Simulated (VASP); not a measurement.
# Si4C (P6/mmm) in VASP: further runs

The runs below take Si4C through single point, relaxation of cell and atoms, with PBE.

All numbers are computed with VASP 6.6.1; they aren't measurements. Logs are shortened: lines on timing, memory, paths and dates and some standing lists are left out, and cuts for length are marked.

## 1. The cell of the first run

The structure is hexagonal, space group P6/mmm (No. 191). Conventional cell: a = 5.162 Å, b = 5.162 Å, c = 3.519 Å, α = 90.00°, β = 90.00°, γ = 120.00°. Within 2.3 Å of Si (site symmetry 6/mmm) lie 2 C at 1.76 Å. Si (site symmetry mmm) has 8 Si at 2.58 to 3.52 Å and 4 C at 3.12 Å within 3.6 Å. C (site symmetry 6/mmm) has 2 Si at 1.76 Å within 2.3 Å.

The cell was generated, and may not be a known phase.

## 2. Single point, PBE, collinear spin

INCAR reads:

```
PREC = Accurate
ENCUT = 520
EDIFF = 1E-7
ISMEAR = 0
SIGMA = 0.1
LREAL = False
LASPH = True
NELM = 150
ALGO = Normal
ISIF = 2
LWAVE = False
LCHARG = False
ISPIN = 2
MAGMOM = 0 0 0 0 1
LORBIT = 11
GGA = PE
NBANDS = 22
```

KPOINTS reads:

```
regular mesh
0
Gamma
  6 6 6
```

POSCAR reads:

```
Si4C
1.0
    5.1617733572      0.0000000000      0.0000000000
   -2.5808866786      4.4702268559      0.0000000000
    0.0000000000      0.0000000000      3.5193553184
Si C
4 1
Direct
    0.0000000000      0.0000000000      0.0000000000
    0.5000000000      0.0000000000      0.0000000000
    0.0000000000      0.5000000000      0.0000000000
    0.5000000000      0.5000000000      0.0000000000
    0.0000000000      0.0000000000      0.5000000000
```

Potentials or basis: VASP PAW PBE potentials, release 64 (Si, C).

On the command line:

```bash
> cat potpaw_PBE.64/Si/POTCAR potpaw_PBE.64/C/POTCAR > POTCAR
> mpirun -np 1 vasp_std > vasp.out
```

OUTCAR:

```text
PREC = Accurate
   ENCUT = 520
   EDIFF = 1E-7
   ISMEAR = 0
   LREAL = False
   LASPH = True
   NELM = 150
   ISIF = 2
   ISPIN = 2
   LORBIT = 11
   GGA = PE

 ion  position               nearest neighbor table
   1  0.000  0.000  0.000-   5 1.76   5 1.76   3 2.58   4 2.58   3 2.58   4 2.58   2 2.58   2 2.58

   2  0.500  0.000  0.000-   3 2.58   4 2.58   4 2.58   3 2.58   1 2.58   1 2.58
   3  0.000  0.500  0.000-   1 2.58   2 2.58   1 2.58   2 2.58   4 2.58   4 2.58
   4  0.500  0.500  0.000-   1 2.58   2 2.58   2 2.58   1 2.58   3 2.58   3 2.58
   5  0.000  0.000  0.500-   1 1.76   1 1.76

  LATTYP: Found a hexagonal cell.
 ALAT       =     5.1617733572
 C/A-ratio  =     0.6818112836

  Lattice vectors:

 A1 = (   5.1617733572,   0.0000000000,   0.0000000000)
 A2 = (  -2.5808866786,   4.4702268559,   0.0000000000)
 A3 = (   0.0000000000,   0.0000000000,   3.5193553184)

Analysis of symmetry for initial positions (statically):
=====================================================================
 Subroutine PRICEL returns:
 Original cell was already a primitive cell.

 Routine SETGRP: Setting up the symmetry group for a
 hexagonal supercell.

 Subroutine GETGRP returns: Found 24 space group operations
 (whereof 24 operations were pure point group operations)
 out of a pool of 24 trial point group operations.

The static configuration has the point symmetry D_6h.

Analysis of symmetry for dynamics (positions and initial velocities):
=====================================================================
 Subroutine PRICEL returns:
 Original cell was already a primitive cell.

 Routine SETGRP: Setting up the symmetry group for a
 hexagonal supercell.

 Subroutine GETGRP returns: Found 24 space group operations
 (whereof 24 operations were pure point group operations)
 out of a pool of 24 trial point group operations.

The dynamic configuration has the point symmetry D_6h.

Analysis of structural, dynamic, and magnetic symmetry:
=====================================================================
 Subroutine PRICEL returns:
 Original cell was already a primitive cell.

 Routine SETGRP: Setting up the symmetry group for a
 hexagonal supercell.

 Subroutine GETGRP returns: Found 24 space group operations
 (whereof 24 operations were pure point group operations)
 out of a pool of 24 trial point group operations.

The overall configuration has the point symmetry D_6h.

 Subroutine INISYM returns: Found 24 space group operations
 (whereof 24 operations are pure point group operations),
 and found     1 'primitive' translations

----------------------------------------------------------------------------------------

                                     Primitive cell

  volume of cell :      81.2067

  direct lattice vectors                    reciprocal lattice vectors
     5.161773357  0.000000000  0.000000000     0.193731869  0.111851147  0.000000000
    -2.580886679  4.470226856  0.000000000     0.000000000  0.223702293  0.000000000
     0.000000000  0.000000000  3.519355318     0.000000000  0.000000000  0.284142949

  length of vectors
     5.161773357  5.161773357  3.519355318     0.223702293  0.223702293  0.284142949

  position of ions in fractional coordinates (direct lattice)
     0.000000000  0.000000000  0.000000000
     0.500000000  0.000000000  0.000000000
     1.000000000  0.500000000  0.000000000
     0.500000000  0.500000000  0.000000000
     0.000000000  0.000000000  0.500000000

  ion indices of the primitive-cell ions
   primitive index   ion index
                 1           1
                 2           2
                 3           3
                 4           4
                 5           5

----------------------------------------------------------------------------------------

 KPOINTS: regular mesh

Automatic generation of k-mesh.
 Grid dimensions read from file:
 generate k-points for:    6    6    6

 Generating k-lattice:

  Cartesian coordinates                     Fractional coordinates (reciprocal lattice)
     0.032288645  0.018641858  0.000000000     0.166666667  0.000000000  0.000000000
     0.000000000  0.037283716  0.000000000     0.000000000  0.166666667  0.000000000
     0.000000000  0.000000000  0.047357158     0.000000000  0.000000000  0.166666667

  Length of vectors
     0.037283716  0.037283716  0.047357158

  Shift w.r.t. Gamma in fractional coordinates (k-lattice)
     0.000000000  0.000000000  0.000000000

 Subroutine IBZKPT returns following result:
 ===========================================

 Found     28 irreducible k-points:

 Following reciprocal coordinates:
            Coordinates               Weight
  0.000000  0.000000  0.000000      1.000000
  0.166667 -0.000000  0.000000      6.000000
  0.333333 -0.000000  0.000000      6.000000
  0.500000  0.000000  0.000000      3.000000
  0.166667  0.166667  0.000000      6.000000
  0.333333  0.166667  0.000000     12.000000
[... 16 lines left out ...]
  0.166667 -0.000000  0.500000      6.000000
  0.333333 -0.000000  0.500000      6.000000
 [... further k-points ...]
   k-points           NKPTS =     28   k-points in BZ     NKDIM =     28   number of bands    NBANDS=     22
   number of dos      NEDOS =    301   number of ions     NIONS =      5
   total plane-waves  NPLWV =  44800
   dimension x,y,z NGX =    40 NGY =   40 NGZ =   28
   dimension x,y,z NGXF=    80 NGYF=   80 NGZF=   56
   ions per type =               4   1
   NGX,Y,Z   is equivalent  to a cutoff of  12.88, 12.88, 13.23 a.u.
   NGXF,Y,Z  is equivalent  to a cutoff of  25.77, 25.77, 26.45 a.u.
 SYSTEM =  unknown system
   PREC   = accura    normal or accurate (medium, high low for compatibility)
   ISTART =      0    job   : 0-new  1-cont  2-samecut
   ICHARG =      2    charge: 1-file 2-atom 10-const
   ISPIN  =      2    spin polarized calculation?
   LNONCOLLINEAR =      F non collinear calculations
   LSORBIT =      F    spin-orbit coupling
   LASPH  =      T    aspherical Exc in radial PAW
   ENCUT  =  520.0 eV  38.22 Ry    6.18 a.u.   9.60  9.60  6.54*2*pi/ulx,y,z
   NELM   =    150;   NELMIN=  2; NELMDL= -5     # of ELM steps
   EDIFF  = 0.1E-06   stopping-criterion for ELM
   LREAL  =      F    real-space projection
   EDIFFG = 0.1E-05   stopping-criterion for IOM
   NSW    =      0    number of steps for IOM
   IBRION =     -1    ionic relax: 0-MD 1-quasi-New 2-CG
   NFREE  =      0    steps in history (QN), initial steepest desc. (CG)
   ISIF   =      2    stress and relaxation
   ISYM   =      2    0-nonsym 1-usesym 2-fastsym
   POTIM  = 0.5000    time-step for ionic-motion
   TEBEG  =    0.0;   TEEND  =   0.0 temperature during run
   PSTRESS=    0.0 pullay stress
   NELECT =      20.0000    total number of electrons
   NUPDOWN=      -1.0000    fix difference up-down
   EMIN   =  10.00;   EMAX   =-10.00  energy-range for DOS
   EFERMI =   0.00;   METHOD = LEGACY
   ISMEAR =     0;   SIGMA  =   0.10  broadening in eV -4-tet -1-fermi 0-gaus
   EFERMI_NEDOS =   21; number of points for ismear=-14 and -15
   IALGO  =     38    algorithm
   IMIX   =      4    mixing-type and parameters
     AMIX     =   0.40;   BMIX     =  1.00
     AMIX_MAG =   1.60;   BMIX_MAG =  1.00
  volume/ion in A,a.u.               =      16.24       109.60
  Fermi-wavevector in a.u.,A,eV,Ry     =   1.026174  1.939187 14.327382  1.053033
  Thomas-Fermi vector in A             =   2.160053
   LORBIT       =     11    0 simple, 1 ext, 2 COOP (PROOUT), +10 PAW based schemes
   GGA     = PE    functional components
   LHFCALC =     F    Hartree Fock is set to
   AEXX    =    0.0000 exact exchange contribution
   IVDW    =     0    specifies the selected vdW correction
   LEPSILON=     F    determine dielectric tensor
   LRPA    =     F    only Hartree local field effects (RPA)
 spin polarized calculation
 Gauss-broadening in eV      SIGMA  =   0.10
  energy-cutoff  :      520.00
  volume of cell :       81.21
 maximum number of plane-waves:      2221
 NGX is ok and might be reduce to    40

 number of electron      20.0000003 magnetization      -0.0001896

 number of electron      20.0000003 magnetization       0.0000466

 Free energy of the ion-electron system (eV)
  ---------------------------------------------------
  ext. energy  EPLUGINS =         0.00000000
  ---------------------------------------------------
  free energy    TOTEN  =       -24.88080117 eV

  energy without entropy =      -24.87434270  energy(sigma->0) =      -24.87757193

 E-fermi :   6.8126     XC(G=0): -10.1485

 val. band max:        6.7525631495   @ k =   0.1667   0.1667   0.5000
 cond. band min:       6.8289953756   @ k =   0.5000   0.0000   0.3333
 fundamental gap:      0.0764322261
 Fermi energy:         6.8126333566

 spin component 1

 k-point     1 :       0.0000    0.0000    0.0000
  band No.  band energies     occupation
      1      -7.3561      1.00000
      2      -2.7327      1.00000
      3       0.4009      1.00000
      4       0.4009      1.00000
      5       1.2878      1.00000
      6       1.3358      1.00000
[... 589 lines left out ...]
     21      14.9485      0.00000
     22      16.8604      0.00000

 [... further k-points ...]

 spin component 2

 k-point     1 :       0.0000    0.0000    0.0000
  band No.  band energies     occupation
      1      -7.3561      1.00000
      2      -2.7327      1.00000
      3       0.4009      1.00000
      4       0.4009      1.00000
      5       1.2878      1.00000
      6       1.3358      1.00000
[... 589 lines left out ...]
     21      14.9485      0.00000
     22      16.8605      0.00000

 [... further k-points ...]

------------------------ aborting loop because EDIFF is reached ----------------------------------------

  FORCE on cell =-STRESS in cart. coord.  units (eV):
  Direction    XX          YY          ZZ          XY          YZ          ZX
  --------------------------------------------------------------------------------------
  -------------------------------------------------------------------------------------
  Total        0.0684782      0.0684782     -0.0477514      0.0000000      0.0000000      0.0000000
  in kB        1.3510488      1.3510488     -0.9421183      0.0000000      0.0000000      0.0000000
  external PRESSURE =       0.5866598 kB  Pullay stress =       0.0000000 kB

 VOLUME and BASIS-vectors are now :
 -----------------------------------------------------------------------------
  energy-cutoff  :      520.00
  volume of cell :       81.21
      direct lattice vectors                 reciprocal lattice vectors
     5.161773357  0.000000000  0.000000000     0.193731869  0.111851147  0.000000000
    -2.580886679  4.470226856  0.000000000     0.000000000  0.223702293  0.000000000
     0.000000000  0.000000000  3.519355318     0.000000000  0.000000000  0.284142949

 POSITION                                       TOTAL-FORCE (eV/Angst)
 -----------------------------------------------------------------------------------
      0.00000      0.00000      0.00000        -0.000000      0.000000      0.000000
      2.58089      0.00000      0.00000         0.000000      0.000000      0.000000
     -1.29044      2.23511      0.00000        -0.000000      0.000000      0.000000
      1.29044      2.23511      0.00000         0.000000      0.000000      0.000000
      0.00000      0.00000      1.75968         0.000000      0.000000      0.000000
 -----------------------------------------------------------------------------------
    total drift:                                0.000000     -0.000000     -0.000000

  FREE ENERGIE OF THE ION-ELECTRON SYSTEM (eV)
  ---------------------------------------------------
  free  energy   TOTEN  =       -24.8808011672 eV

  energy  without entropy=      -24.8743427020  energy(sigma->0) =      -24.87757193

 total charge

# of ion       s       p       d       tot
------------------------------------------
    1        0.709   0.947   0.000   1.656
    2        0.852   0.699   0.000   1.551
    3        0.852   0.699   0.000   1.551
    4        0.852   0.699   0.000   1.551
    5        0.950   1.423   0.000   2.373
--------------------------------------------------
tot          4.215   4.466   0.000   8.681

 magnetization (x)

# of ion       s       p       d       tot
------------------------------------------
    1        0.000  -0.000   0.000   0.000
    2       -0.000   0.000   0.000   0.000
    3       -0.000   0.000   0.000   0.000
    4       -0.000   0.000   0.000   0.000
    5        0.000   0.000   0.000   0.000
--------------------------------------------------
tot          0.000   0.000   0.000   0.000
```

Wall time 79 s (1 thread of Intel Xeon Platinum 8259CL at 2.50GHz (Skylake/Cascade Lake), shared host); peak memory 0.26 GiB.

Results:

```
Free energy                                           : -24.8808 eV
Pressure                                              : 0.1 GPa
Band gap on the k mesh                                : zero (filled and empty bands overlap)
Net moment                                            : 0.00 μB per cell
Valence electrons inside the program's atomic spheres : Si 1.66, 1.55 (each value once); C 2.37
```

## 3. Relaxation of cell and atoms, PBE

INCAR reads:

```
SYSTEM = Si4C
PREC = Accurate
ENCUT = 600
EDIFF = 1E-6
ISMEAR = 0
SIGMA = 0.1
LREAL = .False.
LASPH = .True.
NELM = 100
ALGO = Normal
ISIF = 3
LWAVE = .False.
LCHARG = .False.
GGA = PE
IBRION = 2
NSW = 100
EDIFFG = -0.01
```

KPOINTS reads:

```
regular mesh
0
Gamma
  12 12 10
  0 0 0
```

POSCAR is that of step 2.

Potentials or basis: VASP PAW PBE potentials, release 64 (Si, C).

On the command line:

```bash
> cat potpaw_PBE.64/Si/POTCAR potpaw_PBE.64/C/POTCAR > POTCAR
> mpirun -np 1 vasp_std > vasp.out
```

Run time: 4.5 min. Hardware: 1 thread of Intel Xeon Platinum 8259CL at 2.50GHz (Skylake/Cascade Lake), shared host; peak memory 0.31 GiB.

The run converged. Its results:

```
Free energy                           : -24.8200 eV
Relaxed volume                        : 16.22 Å³/atom
Relaxed cell                          : a = 5.142 Å, b = 5.142 Å, c = 3.543 Å, α = 90.00°, β = 90.00°, γ = 120.00°
Space group after relaxing (to 0.1 Å) : P6/mmm (No. 191)
Energy gained by relaxing             : 0.5 meV/atom
Ionic steps                           : 4
Pressure after relaxing               : 0.0 GPa
Band gap on the k mesh                : zero (bands 10 and 11 overlap by 2.93 eV)
```

Stress tensor (GPa, compression positive):
```
 0.08  0.00  0.00
 0.00  0.08  0.00
 0.00  0.00 -0.01
```

Step by step:
```tsv
step	energy change (eV)	largest force (eV/Å)	pressure (GPa)	volume (Å³)
1	0.0000	0.0000	0.13	81.21
2	-0.0022	0.0000	-0.18	81.36
3	-0.0023	0.0000	-0.25	81.40
4	-0.0025	0.0000	0.05	81.10
```

Final structure:
```cif
data_structure
_symmetry_space_group_name_H-M 'P 1'
_symmetry_Int_Tables_number 1
_cell_length_a 5.1415
_cell_length_b 5.1415
_cell_length_c 3.5426
_cell_angle_alpha 90.000
_cell_angle_beta 90.000
_cell_angle_gamma 120.000
_cell_volume 81.10
loop_
_atom_site_label
_atom_site_type_symbol
_atom_site_fract_x
_atom_site_fract_y
_atom_site_fract_z
_atom_site_occupancy
Si1 Si 0.00000 0.00000 0.00000 1
Si2 Si 0.50000 0.00000 0.00000 1
Si3 Si 0.00000 0.50000 0.00000 1
Si4 Si 0.50000 0.50000 0.00000 1
C1 C 0.00000 0.00000 0.50000 1
```

Levels at points of the mesh, in eV from the Fermi level:
```
           k point  band 6  band 7  band 8  band 9  band 10  band 11  band 12  band 13  band 14
(0.00, 0.00, 0.00)   -5.47   -5.33   -5.33   -1.05     0.71     1.59     1.59     4.63     4.63
(0.50, 0.00, 0.00)   -4.11   -2.13   -1.24   -0.41     0.68     0.92     1.76     2.30     2.39
(0.00, 0.00, 0.50)   -4.86   -4.30   -4.30   -3.51    -2.07    -2.07     0.58     0.58     2.97
(0.50, 0.00, 0.50)   -4.58   -2.66   -1.82   -1.74     0.09     0.22     0.81     0.92     2.19
```

The gap in the log of VASP goes by the Fermi energy; the results here count the filled bands.